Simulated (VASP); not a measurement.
A run of VASP 6.6.1 is set up as follows.

Contents of INCAR:

```
SYSTEM = ZnO
PREC = Accurate ; ENCUT = 520
EDIFF = 1E-6 ; ISMEAR = 0
SIGMA = 0.05 ; LREAL = .False.
LASPH = .True. ; NELM = 120
ALGO = Normal ; ISIF = 2
LWAVE = .False. ; LCHARG = .False.
LDIPOL = .True. ; IDIPOL = 3
DIPOL = 0.5 0.5 0.500 ; GGA = PS
NBANDS = 86 ; GGA_COMPAT = .False.
NELMDL = -8
```

The input KPOINTS:

```
Automatic mesh
0
Gamma
  5 5 1
  0 0 0
```

POSCAR

```
ZnO
1.0
    5.2141142598      0.0000000000      0.0000000000
    0.0000000000      5.5946231937      0.0000000000
    0.0000000000      0.0000000000     19.8450858104
Zn O
8 8
Direct
    0.4778104965      0.1231148194      0.3911370216
    0.9778104965      0.8768851806      0.3911370216
    0.5056911641      0.6560920678      0.4555419558
    1.0056911641      0.3439079322      0.4555419558
    0.5056912516      0.1560920719      0.5444580303
    1.0056912516      0.8439079281      0.5444580303
    0.4778106208      0.6231147806      0.6088629796
    0.9778106208      0.3768852194      0.6088629796
    0.6300897677      0.8241923985      0.3770103175
    0.1300897677      0.1758076015      0.3770103175
    0.6283883534      0.3256474688      0.4599914324
    0.1283883534      0.6743525312      0.4599914324
    0.6283884461      0.8256474598      0.5400085782
    0.1283884461      0.1743525402      0.5400085782
    0.6300898999      0.3241923531      0.6229896846
    0.1300898999      0.6758076469      0.6229896846
```

Potentials or basis: VASP PAW PBE potentials, release 64 (Zn, O).

Launch:

```sh
$ cat potpaw_PBE.64/Zn/POTCAR potpaw_PBE.64/O/POTCAR > POTCAR
$ mpirun -np 1 vasp_std > vasp.out
```

**Question.** What does it give for the largest force?

**Answer.** 0.118 eV/Å.

**Question.** What does it give for the band gap on the k mesh?

**Answer.** 1.47 eV.

Forces in eV/Å, atoms in the order of the input:
```
Zn   0.032  0.036 -0.021
Zn   0.032 -0.036 -0.021
Zn   0.014 -0.002  0.007
Zn   0.014  0.002  0.007
Zn   0.014 -0.002 -0.007
Zn   0.014  0.002 -0.007
Zn   0.032  0.036  0.021
Zn   0.032 -0.036  0.021
O   -0.041 -0.071 -0.085
O   -0.041  0.071 -0.085
O   -0.005  0.012  0.035
O   -0.005 -0.012  0.035
O   -0.005  0.012 -0.035
O   -0.005 -0.012 -0.035
O   -0.041 -0.071  0.085
O   -0.041  0.071  0.085
```

Caveat: the PAW data sets were made with another functional, which shifts forces and pressure a little.

The PBEsol single point behind this (16 atoms in its input) needed 24 min of wall time on one MPI rank of Intel Xeon 8259CL. The host was shared with other jobs.
